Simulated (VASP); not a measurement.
# Tc (Fd-3m) in VASP: single point with PBEsol

Aim: the single point of Tc with PBEsol.

Program: VASP 6.6.1. These are calculated values, not measurements. Logs are shortened: lines on timing, memory, paths and dates and some standing lists are left out, and cuts for length are marked.

## Step 1: The cell of the first run

It takes space group Fd-3m (No. 227, cubic). Conventional cell: a = 5.476 Å, b = 5.476 Å, c = 5.476 Å, α = 90.00°, β = 90.00°, γ = 90.00°. Tc (site symmetry -43m) has 4 Tc at 2.37 Å within 3.1 Å.

This isn't the form of Tc at room conditions, which is hcp.

## Step 2: Single point, PBEsol

File INCAR:

```
SYSTEM = Tc
ALGO = Normal
EDIFF = 1E-6
ENCUT = 500
GGA = PS
GGA_COMPAT = .FALSE.
ISIF = 2
ISMEAR = 1
LASPH = .TRUE.
LCHARG = .FALSE.
LREAL = .FALSE.
LWAVE = .FALSE.
NBANDS = 20
NELM = 120
PREC = Accurate
SIGMA = 0.1
```

File KPOINTS:

```
k-points
0
G
  14 14 14
  0 0 0
```

File POSCAR:

```
Tc
1.0
    0.0000000000      2.7379576009      2.7379576009
    2.7379576009      0.0000000000      2.7379576009
    2.7379576009      2.7379576009      0.0000000000
Tc
2
Direct
    0.0000000000      0.0000000000      0.0000000000
    0.2500000000      0.2500000000      0.2500000000
```

Potentials or basis: VASP PAW PBE potentials, release 64 (Tc_pv).

Started as:

```bash
cat potpaw_PBE.64/Tc_pv/POTCAR > POTCAR
mpirun -np 1 vasp_std > vasp.out
```

OUTCAR:

```text
SYSTEM = Tc
   EDIFF = 1E-6
   ENCUT = 500
   GGA = PS
   ISIF = 2
   ISMEAR = 1
   LASPH = .TRUE.
   LREAL = .FALSE.
   NELM = 120
   PREC = Accurate

 ion  position               nearest neighbor table
   1  0.000  0.000  0.000-   2 2.37   2 2.37   2 2.37   2 2.37
   2  0.250  0.250  0.250-   1 2.37   1 2.37   1 2.37   1 2.37

  LATTYP: Found a face centered cubic cell.
 ALAT       =     5.4759152018

  Lattice vectors:

 A1 = (   0.0000000000,   2.7379576009,   2.7379576009)
 A2 = (   2.7379576009,   0.0000000000,   2.7379576009)
 A3 = (   2.7379576009,   2.7379576009,   0.0000000000)

Analysis of symmetry for initial positions (statically):
=====================================================================
 Subroutine PRICEL returns:
 Original cell was already a primitive cell.

 Routine SETGRP: Setting up the symmetry group for a
 face centered cubic supercell.

 Subroutine GETGRP returns: Found 48 space group operations
 (whereof 24 operations were pure point group operations)
 out of a pool of 48 trial point group operations.

The static configuration has the point symmetry T_d .
 The point group associated with its full space group is O_h .

Analysis of symmetry for dynamics (positions and initial velocities):
=====================================================================
 Subroutine PRICEL returns:
 Original cell was already a primitive cell.

 Routine SETGRP: Setting up the symmetry group for a
 face centered cubic supercell.

 Subroutine GETGRP returns: Found 48 space group operations
 (whereof 24 operations were pure point group operations)
 out of a pool of 48 trial point group operations.

The dynamic configuration has the point symmetry T_d .
 The point group associated with its full space group is O_h .

 Subroutine INISYM returns: Found 48 space group operations
 (whereof 24 operations are pure point group operations),
 and found     1 'primitive' translations

----------------------------------------------------------------------------------------

                                     Primitive cell

  volume of cell :      41.0497

  direct lattice vectors                    reciprocal lattice vectors
     0.000000000  2.737957601  2.737957601    -0.182617875  0.182617875  0.182617875
     2.737957601  0.000000000  2.737957601     0.182617875 -0.182617875  0.182617875
     2.737957601  2.737957601  0.000000000     0.182617875  0.182617875 -0.182617875

  length of vectors
[... 78 lines left out ...]
   LSORBIT =      F    spin-orbit coupling
   LASPH  =      T    aspherical Exc in radial PAW
   ENCUT  =  500.0 eV  36.75 Ry    6.06 a.u.   7.06  7.06  7.06*2*pi/ulx,y,z
   NELM   =    120;   NELMIN=  2; NELMDL= -5     # of ELM steps
   EDIFF  = 0.1E-05   stopping-criterion for ELM
   LREAL  =      F    real-space projection
   EDIFFG = 0.1E-04   stopping-criterion for IOM
   NSW    =      0    number of steps for IOM
   IBRION =     -1    ionic relax: 0-MD 1-quasi-New 2-CG
   NFREE  =      0    steps in history (QN), initial steepest desc. (CG)
   ISIF   =      2    stress and relaxation
   ISYM   =      2    0-nonsym 1-usesym 2-fastsym
   POTIM  = 0.5000    time-step for ionic-motion
   TEBEG  =    0.0;   TEEND  =   0.0 temperature during run
   PSTRESS=    0.0 pullay stress
   NELECT =      26.0000    total number of electrons
   NUPDOWN=      -1.0000    fix difference up-down
   EMIN   =  10.00;   EMAX   =-10.00  energy-range for DOS
   EFERMI =   0.00;   METHOD = LEGACY
   ISMEAR =     1;   SIGMA  =   0.10  broadening in eV -4-tet -1-fermi 0-gaus
   EFERMI_NEDOS =   21; number of points for ismear=-14 and -15
   IALGO  =     38    algorithm
   IMIX   =      4    mixing-type and parameters
     AMIX     =   0.40;   BMIX     =  1.00
     AMIX_MAG =   1.60;   BMIX_MAG =  1.00
  volume/ion in A,a.u.               =      20.52       138.51
  Fermi-wavevector in a.u.,A,eV,Ry     =   1.405926  2.656816 26.893668  1.976629
  Thomas-Fermi vector in A             =   2.528338
   LORBIT       =      0    0 simple, 1 ext, 2 COOP (PROOUT), +10 PAW based schemes
   GGA     = PS    functional components
   LHFCALC =     F    Hartree Fock is set to
   AEXX    =    0.0000 exact exchange contribution
   IVDW    =     0    specifies the selected vdW correction
   LEPSILON=     F    determine dielectric tensor
   LRPA    =     F    only Hartree local field effects (RPA)
 non-spin polarized calculation
 Methfessel and Paxton  Order N= 1 SIGMA  =   0.10
  energy-cutoff  :      500.00
  volume of cell :       41.05
 maximum number of plane-waves:      1056
   NGX = 15   NGY = 15   NGZ = 15

 number of electron      26.0000008 magnetization

 Free energy of the ion-electron system (eV)
  ---------------------------------------------------
  ext. energy  EPLUGINS =         0.00000000
  ---------------------------------------------------
  free energy    TOTEN  =       -19.30329023 eV

  energy without entropy =      -19.30268905  energy(sigma->0) =      -19.30308984

 E-fermi :   7.2992     XC(G=0): -11.4958

 val. band max:        7.2657240403   @ k =  -0.4286   0.0714   0.0000
 cond. band min:       7.3024276440   @ k =   0.1429   0.0714   0.0000
 fundamental gap:      0.0367036037
 Fermi energy:         7.2992435722

 k-point     1 :       0.0000    0.0000    0.0000
  band No.  band energies     occupation
      1     -31.6777      2.00000
      2     -31.6777      2.00000
      3     -31.6777      2.00000
      4     -30.5602      2.00000
      5     -30.5602      2.00000
      6     -30.5602      2.00000
[... 541 lines left out ...]
     19      17.6108      0.00000
     20      17.7209      0.00000

 [... further k-points ...]

------------------------ aborting loop because EDIFF is reached ----------------------------------------

  FORCE on cell =-STRESS in cart. coord.  units (eV):
  Direction    XX          YY          ZZ          XY          YZ          ZX
  --------------------------------------------------------------------------------------
  -------------------------------------------------------------------------------------
  Total       -0.1216383     -0.1216383     -0.1216383      0.0000000      0.0000000     -0.0000000
  in kB       -4.7475630     -4.7475630     -4.7475630      0.0000000      0.0000000     -0.0000000
  external PRESSURE =      -4.7475630 kB  Pullay stress =       0.0000000 kB

 VOLUME and BASIS-vectors are now :
 -----------------------------------------------------------------------------
  energy-cutoff  :      500.00
  volume of cell :       41.05
      direct lattice vectors                 reciprocal lattice vectors
     0.000000000  2.737957601  2.737957601    -0.182617875  0.182617875  0.182617875
     2.737957601  0.000000000  2.737957601     0.182617875 -0.182617875  0.182617875
     2.737957601  2.737957601  0.000000000     0.182617875  0.182617875 -0.182617875

 POSITION                                       TOTAL-FORCE (eV/Angst)
 -----------------------------------------------------------------------------------
      0.00000      0.00000      0.00000         0.000000      0.000000      0.000000
      1.36898      1.36898      1.36898        -0.000000     -0.000000     -0.000000
 -----------------------------------------------------------------------------------
    total drift:                                0.000000      0.000000      0.000000

  FREE ENERGIE OF THE ION-ELECTRON SYSTEM (eV)
  ---------------------------------------------------
  free  energy   TOTEN  =       -19.3032902345 eV

  energy  without entropy=      -19.3026890473  energy(sigma->0) =      -19.30308984
```

OSZICAR:

```text
N       E                     dE             d eps       ncg     rms          rms(c)
DAV:   1     0.307561770423E+03    0.30756E+03   -0.15315E+04  4336   0.122E+03
DAV:   2    -0.122441123491E+02   -0.31981E+03   -0.31169E+03  4576   0.378E+02
DAV:   3    -0.198958789717E+02   -0.76518E+01   -0.76000E+01  4528   0.708E+01
DAV:   4    -0.199465790897E+02   -0.50700E-01   -0.50684E-01  4416   0.633E+00
DAV:   5    -0.199470756403E+02   -0.49655E-03   -0.49655E-03  4500   0.619E-01    0.203E+01
DAV:   6    -0.193947861125E+02    0.55229E+00   -0.12018E+00  4340   0.960E+00    0.808E+00
DAV:   7    -0.193146460225E+02    0.80140E-01   -0.13209E-01  4420   0.334E+00    0.197E+00
DAV:   8    -0.193033169912E+02    0.11329E-01   -0.20892E-02  4324   0.890E-01    0.766E-02
DAV:   9    -0.193032778057E+02    0.39185E-04   -0.84257E-04  4352   0.222E-01    0.597E-02
DAV:  10    -0.193032904729E+02   -0.12667E-04   -0.75292E-05  4432   0.827E-02    0.314E-03
DAV:  11    -0.193032902345E+02    0.23843E-06   -0.95214E-07  3168   0.800E-03
   1 F= -.19303290E+02 E0= -.19303090E+02  d E =-.601187E-03
```

Wall time 1.7 min (1 thread of Intel Xeon 8481C, shared host); peak memory 0.2 GiB.

Results:

```
Free energy            : -19.3033 eV
Pressure               : -0.5 GPa
Band gap on the k mesh : zero (bands 13 and 14 overlap by 1.01 eV)
```

Caveat: the PAW data sets were made with another functional, which shifts forces and pressure a little.

The gap in the log of VASP goes by the Fermi energy; the results here count the filled bands.